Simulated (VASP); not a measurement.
Wanted: the native input for a VASP 6.6.1 run.

| Property | Result |
| --- | --- |
| Task | single point |
| Functional | PBE |
| Potentials or basis | VASP PAW PBE potentials, release 64 (Ni) |
| Cutoff | 520 eV |
| k mesh | 14 × 14 × 14 |
| Occupations | fermi-dirac, width 0.05 eV |
| Spin | no spin polarisation |
| Dipole correction | no |
| Further INCAR settings | ALGO = Normal; EDIFF = 1e-07; NBANDS = 11 |

The structure of Ni lies in POSCAR:

```
Ni
1.0
    0.0000000000      1.7716500000      1.7716500000
    1.7716500000      0.0000000000      1.7716500000
    1.7716500000      1.7716500000      0.0000000000
Ni
1
Direct
    0.0000000000      0.0000000000      0.0000000000
```

One way to write it, as run:

INCAR

```
SYSTEM = Ni
ALGO = Normal
EDIFF = 1E-7
ENCUT = 520
GGA = PE
ISIF = 2
ISMEAR = -1
LASPH = .True.
LCHARG = .False.
LREAL = .False.
LWAVE = .False.
NBANDS = 11
NELM = 100
PREC = Accurate
SIGMA = 0.05
```

KPOINTS

```
k-points
0
Gamma
  14 14 14
  0 0 0
```

Potentials or basis: VASP PAW PBE potentials, release 64 (Ni).

Run with:

```sh
$ cat potpaw_PBE.64/Ni/POTCAR > POTCAR
$ mpirun -np 1 vasp_std > vasp.out
```

Results of the run:

```
Pressure               : -4.9 GPa
Band gap on the k mesh : zero (band 5 reaches 9.03 eV, above the bottom of band 6 at 8.10 eV)
```

Caveat: the run has no spin polarisation.

Wall time 16 s on 1 thread of Intel(R) Xeon(R) Platinum 8259CL CPU @ 2.50GHz (Skylake/Cascade Lake) (shared host), peak memory 0.13 GiB.
